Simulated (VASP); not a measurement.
# Ga3As2P (P1) in VASP: relaxation of cell and atoms with PBE

Aim: the relaxation of cell and atoms of Ga3As2P with PBE.

Program: VASP 6.6.1. These are calculated values, not measurements. Logs are shortened: lines on timing, memory, paths and dates and some standing lists are left out, and cuts for length are marked.

## Step 1: The cell of the first run

The typed cell holds 12 atoms: a = 4.018 Å, b = 6.845 Å, c = 9.960 Å, α = 92.13°, β = 89.91°, γ = 88.07°.

## Step 2: Relaxation of cell and atoms, PBE

The input, INCAR:

```
SYSTEM = Ga3As2P
PREC = Accurate
ENCUT = 500
EDIFF = 1E-7
ISMEAR = 0
SIGMA = 0.1
LREAL = .FALSE.
LASPH = .TRUE.
NELM = 120
ALGO = Normal
ISIF = 3
LWAVE = .FALSE.
LCHARG = .FALSE.
GGA = PE
IBRION = 2
NSW = 80
EDIFFG = -0.025
GGA_COMPAT = .FALSE.
NELMIN = 4
```

The input, KPOINTS:

```
Automatic mesh
0
G
  4 2 2
  0 0 0
```

The input, POSCAR:

```
Ga3As2P
1.0
    1.9507392140     -3.5130293636     -0.0037619452
   -5.8678059346     -3.5220292686      0.1288968982
    0.1625576042      0.0832067634     -9.9585728498
Ga P As
6 2 4
Direct
    0.0133473028      0.0031320175      0.0051952617
    0.4932393479      0.4986225433      0.0053752472
    0.4890884172      0.8330658282      0.3289350039
    0.0043703736      0.3258872488      0.3268414385
    0.9892952292      0.6614407067      0.6614261917
    0.5140061358      0.1688688462      0.6685389593
    0.4847969038      0.8349775553      0.0848324826
    0.0122361275      0.3260687707      0.0904623795
    0.9958159406      0.6648240518      0.4045943587
    0.5096519444      0.1777392636      0.4098771769
    0.0096964772      0.0020760204      0.7621446080
    0.4844558002      0.5032971475      0.7517768920
```

Potentials or basis: VASP PAW PBE potentials, release 64 (Ga_d, P, As).

Started as:

```console
> cat potpaw_PBE.64/Ga_d/POTCAR potpaw_PBE.64/P/POTCAR potpaw_PBE.64/As/POTCAR > POTCAR
> mpirun -np 1 vasp_std > vasp.out
```

OUTCAR:

```text
SYSTEM = Ga3As2P
   PREC = Accurate
   ENCUT = 500
   EDIFF = 1E-7
   ISMEAR = 0
   LREAL = .FALSE.
   LASPH = .TRUE.
   NELM = 120
   ISIF = 3
   GGA = PE
   IBRION = 2
   NSW = 80
   EDIFFG = -0.025
   NELMIN = 4

 ion  position               nearest neighbor table
   1  0.013  0.003  0.005-   8 2.34   7 2.34  11 2.42   7 2.59
   2  0.493  0.499  0.005-   7 2.41   8 2.46   8 2.53  12 2.53
   3  0.489  0.833  0.329-   7 2.43   9 2.44   9 2.46  10 2.47
   4  0.004  0.326  0.327-   8 2.35  10 2.40   9 2.42  10 2.42
   5  0.989  0.661  0.661-  12 2.42  11 2.51  12 2.51   9 2.56
   6  0.514  0.169  0.669-  12 2.40  11 2.46  11 2.55  10 2.58
   7  0.485  0.835  0.085-   1 2.34   2 2.41   3 2.43   1 2.59
   8  0.012  0.326  0.090-   1 2.34   4 2.35   2 2.46   2 2.53
   9  0.996  0.665  0.405-   4 2.42   3 2.44   3 2.46   5 2.56
  10  0.510  0.178  0.410-   4 2.40   4 2.42   3 2.47   6 2.58
  11  0.010  0.002  0.762-   1 2.42   6 2.46   5 2.51   6 2.55
  12  0.484  0.503  0.752-   6 2.40   5 2.42   5 2.51   2 2.53

  LATTYP: Found a triclinic cell.
 ALAT       =     7.8196756715
 B/A-ratio  =     0.5138710228
 C/A-ratio  =     1.2737417101
 COS(alpha) =     0.0015556759
 COS(beta)  =     0.0332897934
 COS(gamma) =     0.4844027228

  Lattice vectors:

 A1 = (   7.8185451486,   0.0089999050,  -0.1326588434)
 A2 = (   1.9507392140,  -3.5130293636,  -0.0037619452)
 A3 = (   0.1625576042,   0.0832067634,  -9.9585728498)

Analysis of symmetry for initial positions (statically):
=====================================================================
 Subroutine PRICEL returns:
 Original cell was already a primitive cell.

 Routine SETGRP: Setting up the symmetry group for a
 triclinic supercell.

 Subroutine GETGRP returns: Found  1 space group operations
 (whereof  1 operations were pure point group operations)
 out of a pool of  2 trial point group operations.

The static configuration has the point symmetry C_1 .

Analysis of symmetry for dynamics (positions and initial velocities):
=====================================================================
 Subroutine PRICEL returns:
 Original cell was already a primitive cell.

 Routine SETGRP: Setting up the symmetry group for a
 triclinic supercell.

 Subroutine GETGRP returns: Found  1 space group operations
 (whereof  1 operations were pure point group operations)
 out of a pool of  2 trial point group operations.

The dynamic configuration has the point symmetry C_1 .

 Subroutine INISYM returns: Found  1 space group operations
 (whereof  1 operations are pure point group operations),
 and found     1 'primitive' translations

----------------------------------------------------------------------------------------

                                     Primitive cell

  volume of cell :     273.6099

  direct lattice vectors                    reciprocal lattice vectors
     1.950739214 -3.513029364 -0.003761945     0.128152012 -0.213493804  0.000308072
    -5.867805935 -3.522029269  0.128896898    -0.127864785 -0.070998771 -0.002680401
     0.162557604  0.083206763 -9.958572850    -0.001703404 -0.000838310 -0.100450804

  length of vectors
     4.018304735  6.844885029  9.960247062     0.249003288  0.146278547  0.100468744

  position of ions in fractional coordinates (direct lattice)
     0.013347303  0.003132018  0.005195262
     0.493239348  0.498622543  0.005375247
     0.489088417  0.833065828  0.328935004
     0.004370374  0.325887249  0.326841438
     0.989295229  0.661440707  0.661426192
     0.514006136  0.168868846  0.668538959
     0.484796904  0.834977555  0.084832483
     0.012236128  0.326068771  0.090462380
     0.995815941  0.664824052  0.404594359
     0.509651944  0.177739264  0.409877177
     0.009696477  0.002076020  0.762144608
     0.484455800  0.503297147  0.751776892

  ion indices of the primitive-cell ions
   primitive index   ion index
                 1           1
                 2           2
                 3           3
                 4           4
                 5           5
                 6           6
                 7           7
                 8           8
                 9           9
                10          10
                11          11
                12          12

----------------------------------------------------------------------------------------

 KPOINTS: Automatic mesh

Automatic generation of k-mesh.
 Grid dimensions read from file:
 generate k-points for:    4    2    2

 Generating k-lattice:

  Cartesian coordinates                     Fractional coordinates (reciprocal lattice)
     0.032038003 -0.053373451  0.000077018     0.250000000  0.000000000  0.000000000
    -0.063932393 -0.035499385 -0.001340201     0.000000000  0.500000000  0.000000000
    -0.000851702 -0.000419155 -0.050225402    -0.000000000 -0.000000000  0.500000000

  Length of vectors
     0.062250822  0.073139274  0.050234372

  Shift w.r.t. Gamma in fractional coordinates (k-lattice)
     0.000000000  0.000000000  0.000000000

 Subroutine IBZKPT returns following result:
 ===========================================

 Found     12 irreducible k-points:

 Following reciprocal coordinates:
            Coordinates               Weight
  0.000000  0.000000  0.000000      1.000000
  0.250000 -0.000000 -0.000000      2.000000
  0.500000 -0.000000 -0.000000      1.000000
  0.000000  0.500000  0.000000      1.000000
  0.250000  0.500000  0.000000      2.000000
  0.500000  0.500000  0.000000      1.000000
  0.000000  0.000000  0.500000      1.000000
  0.250000 -0.000000  0.500000      2.000000
  0.500000 -0.000000  0.500000      1.000000
  0.000000  0.500000  0.500000      1.000000
  0.250000  0.500000  0.500000      2.000000
  0.500000  0.500000  0.500000      1.000000
   k-points           NKPTS =     12   k-points in BZ     NKDIM =     12   number of bands    NBANDS=     64
   number of dos      NEDOS =    301   number of ions     NIONS =     12
   total plane-waves  NPLWV = 120000
   dimension x,y,z NGX =    30 NGY =   50 NGZ =   80
   dimension x,y,z NGXF=    60 NGYF=  100 NGZF=  160
   ions per type =               6   2   4
   NGX,Y,Z   is equivalent  to a cutoff of  12.41, 12.14, 13.35 a.u.
   NGXF,Y,Z  is equivalent  to a cutoff of  24.82, 24.29, 26.71 a.u.
 SYSTEM =  Ga3As2P
   PREC   = accura    normal or accurate (medium, high low for compatibility)
   ISTART =      0    job   : 0-new  1-cont  2-samecut
   ICHARG =      2    charge: 1-file 2-atom 10-const
   ISPIN  =      1    spin polarized calculation?
   LNONCOLLINEAR =      F non collinear calculations
   LSORBIT =      F    spin-orbit coupling
   LASPH  =      T    aspherical Exc in radial PAW
   ENCUT  =  500.0 eV  36.75 Ry    6.06 a.u.   7.33 12.48 18.16*2*pi/ulx,y,z
   NELM   =    120;   NELMIN=  4; NELMDL= -5     # of ELM steps
   EDIFF  = 0.1E-06   stopping-criterion for ELM
   LREAL  =      F    real-space projection
   EDIFFG = -.3E-01   stopping-criterion for IOM
   NSW    =     80    number of steps for IOM
   IBRION =      2    ionic relax: 0-MD 1-quasi-New 2-CG
   NFREE  =      1    steps in history (QN), initial steepest desc. (CG)
   ISIF   =      3    stress and relaxation
   ISYM   =      2    0-nonsym 1-usesym 2-fastsym
   POTIM  = 0.5000    time-step for ionic-motion
   TEBEG  =    0.0;   TEEND  =   0.0 temperature during run
   PSTRESS=    0.0 pullay stress
   NELECT =     108.0000    total number of electrons
   NUPDOWN=      -1.0000    fix difference up-down
   EMIN   =  10.00;   EMAX   =-10.00  energy-range for DOS
   EFERMI =   0.00;   METHOD = LEGACY
   ISMEAR =     0;   SIGMA  =   0.10  broadening in eV -4-tet -1-fermi 0-gaus
   EFERMI_NEDOS =   21; number of points for ismear=-14 and -15
   IALGO  =     38    algorithm
   IMIX   =      4    mixing-type and parameters
     AMIX     =   0.40;   BMIX     =  1.00
     AMIX_MAG =   1.60;   BMIX_MAG =  1.00
  volume/ion in A,a.u.               =      22.80       153.87
  Fermi-wavevector in a.u.,A,eV,Ry     =   1.200896  2.269365 19.621665  1.442152
  Thomas-Fermi vector in A             =   2.336720
   LORBIT       =      0    0 simple, 1 ext, 2 COOP (PROOUT), +10 PAW based schemes
   GGA     = PE    functional components
   LHFCALC =     F    Hartree Fock is set to
   AEXX    =    0.0000 exact exchange contribution
   IVDW    =     0    specifies the selected vdW correction
   LEPSILON=     F    determine dielectric tensor
   LRPA    =     F    only Hartree local field effects (RPA)
 conjugate gradient relaxation of ions
 non-spin polarized calculation
 Gauss-broadening in eV      SIGMA  =   0.10
  energy-cutoff  :      500.00
  volume of cell :      273.61
 maximum number of plane-waves:      6965
 NGX is ok and might be reduce to    30

--------------------------------------- Ionic step        1  -------------------------------------------

 number of electron     107.9999990 magnetization

 Free energy of the ion-electron system (eV)
  ---------------------------------------------------
  ext. energy  EPLUGINS =         0.00000000
  ---------------------------------------------------
  free energy    TOTEN  =       -50.54825246 eV

  energy without entropy =      -50.54783480  energy(sigma->0) =      -50.54804363

------------------------ aborting loop because EDIFF is reached ----------------------------------------

  FORCE on cell =-STRESS in cart. coord.  units (eV):
  Direction    XX          YY          ZZ          XY          YZ          ZX
  --------------------------------------------------------------------------------------
  -------------------------------------------------------------------------------------
  Total        5.4394404     -1.2609141     -2.6564901     -0.7504043      2.1067100      1.9088557
  in kB       31.8517272     -7.3835339    -15.5556074     -4.3941421     12.3362602     11.1776849
  external PRESSURE =       2.9708620 kB  Pullay stress =       0.0000000 kB
[... 119 lines left out ...]
  FREE ENERGIE OF THE ION-ELECTRON SYSTEM (eV)
  ---------------------------------------------------
  free  energy   TOTEN  =       -50.8962556725 eV

  energy  without entropy=      -50.8957077370  energy(sigma->0) =      -50.89598170

[... ionic steps 4 to 13 ...]

--------------------------------------- Ionic step       14  -------------------------------------------

 number of electron     108.0000030 magnetization

------------------------ aborting loop because EDIFF is reached ----------------------------------------

  FORCE on cell =-STRESS in cart. coord.  units (eV):
  Direction    XX          YY          ZZ          XY          YZ          ZX
  --------------------------------------------------------------------------------------
  -------------------------------------------------------------------------------------
  Total        0.0619379      0.2084074     -0.1055925      0.0433331     -0.0554712      0.0699109
  in kB        0.3639700      1.2246793     -0.6205010      0.2546415     -0.3259692      0.4108227
  external PRESSURE =       0.3227161 kB  Pullay stress =       0.0000000 kB
[... 77 lines left out ...]
  energy  without entropy=      -50.9731945349  energy(sigma->0) =      -50.97320374

--------------------------------------- Ionic step       16  -------------------------------------------

 number of electron     108.0000034 magnetization

 Free energy of the ion-electron system (eV)
  ---------------------------------------------------
  ext. energy  EPLUGINS =         0.00000000
  ---------------------------------------------------
  free energy    TOTEN  =       -50.97344133 eV

  energy without entropy =      -50.97342187  energy(sigma->0) =      -50.97343160

 E-fermi :   4.1188     XC(G=0):  -9.4737

 val. band max:        3.8749098192   @ k =   0.0000   0.0000   0.0000
 cond. band min:       4.3616549719   @ k =   0.0000   0.0000   0.0000
 fundamental gap:      0.4867451527
 Fermi energy:         4.1187726556

 k-point     1 :       0.0000    0.0000    0.0000
  band No.  band energies     occupation
      1     -11.0640      2.00000
      2     -11.0480      2.00000
      3     -11.0198      2.00000
      4     -10.9949      2.00000
      5     -10.9931      2.00000
      6     -10.9740      2.00000
[... 832 lines left out ...]
  FREE ENERGIE OF THE ION-ELECTRON SYSTEM (eV)
  ---------------------------------------------------
  free  energy   TOTEN  =       -50.9734413272 eV

  energy  without entropy=      -50.9734218662  energy(sigma->0) =      -50.97343160

 reached required accuracy - stopping structural energy minimisation
```

Run time: 83 min. Hardware: 1 thread of Intel Xeon Platinum 8175M at 2.50GHz (Skylake/Cascade Lake), shared host; peak memory 0.44 GiB.

Results:

```yaml
Free_energy: -50.9734 eV
Relaxed_volume: 22.73 Å³/atom
Relaxed_cell: a = 4.028 Å, b = 6.909 Å, c = 9.801 Å, α = 89.72°, β = 89.99°, γ = 89.99°
Space_group_after_relaxing_to_0.1_Å: P3m1 (No. 156)
Energy_gained_by_relaxing: 35.4 meV/atom
Ionic_steps: 16
Pressure_after_relaxing: 0.0 GPa
Largest_force_after_relaxing: 0.016 eV/Å
Band_gap_on_the_k_mesh: 0.49 eV
```

Forces on the atoms (eV/Å):
```
Ga   0.001  0.002 -0.001
Ga  -0.001  0.003  0.008
Ga   0.002 -0.003  0.004
Ga   0.004  0.003 -0.007
Ga  -0.004 -0.011  0.010
Ga   0.000  0.005 -0.005
P   -0.004 -0.001  0.001
P   -0.003 -0.005  0.003
As  -0.001 -0.005  0.001
As  -0.002  0.005 -0.009
As   0.008  0.012 -0.007
As   0.000 -0.006  0.000
```

Step by step:
```tsv
step	energy change (eV)	largest force (eV/Å)	pressure (GPa)	volume (Å³)
1	0.0000	1.1816	0.30	273.61
2	-0.3347	0.5776	-0.48	275.17
3	-0.3480	0.5269	-0.57	275.51
4	-0.4078	0.1933	0.08	272.46
5	-0.4080	0.1906	0.12	272.25
6	-0.4152	0.1064	-0.01	272.78
7	-0.4168	0.1104	-0.10	273.17
8	-0.4190	0.0641	0.02	272.66
9	-0.4192	0.0761	0.07	272.48
10	-0.4212	0.0587	0.04	272.61
11	-0.4223	0.0676	-0.01	272.79
12	-0.4240	0.0524	-0.02	272.84
13	-0.4244	0.0461	-0.02	272.88
14	-0.4249	0.0393	0.03	272.65
15	-0.4250	0.0304	0.02	272.71
16	-0.4252	0.0160	0.00	272.78
```

Final structure:
```yaml
crystal:
  lattice:
    - [2.01407, -3.48885, -0.00011]
    - [-5.98278, -3.45460, -0.01753]
    - [-0.01877, -0.01303, -9.80143]
  atoms:
    - { symbol: Ga, position: [0.00035, 0.99978, 0.00650] }
    - { symbol: Ga, position: [0.50012, 0.49979, 0.00691] }
    - { symbol: Ga, position: [0.49912, 0.83321, 0.32666] }
    - { symbol: Ga, position: [0.00072, 0.33356, 0.32636] }
    - { symbol: Ga, position: [0.99847, 0.66655, 0.66690] }
    - { symbol: Ga, position: [0.50125, 0.16684, 0.66610] }
    - { symbol: P, position: [0.50020, 0.83316, 0.08337] }
    - { symbol: P, position: [0.00012, 0.33310, 0.08332] }
    - { symbol: As, position: [0.99909, 0.66673, 0.41394] }
    - { symbol: As, position: [0.50076, 0.16690, 0.41332] }
    - { symbol: As, position: [0.00112, 0.00044, 0.75308] }
    - { symbol: As, position: [0.49869, 0.49994, 0.75354] }
```

Caveat: the k points lie up to 0.45 Å⁻¹ apart in the final cell; semilocal functionals underestimate gaps, and a narrow one can read as zero.
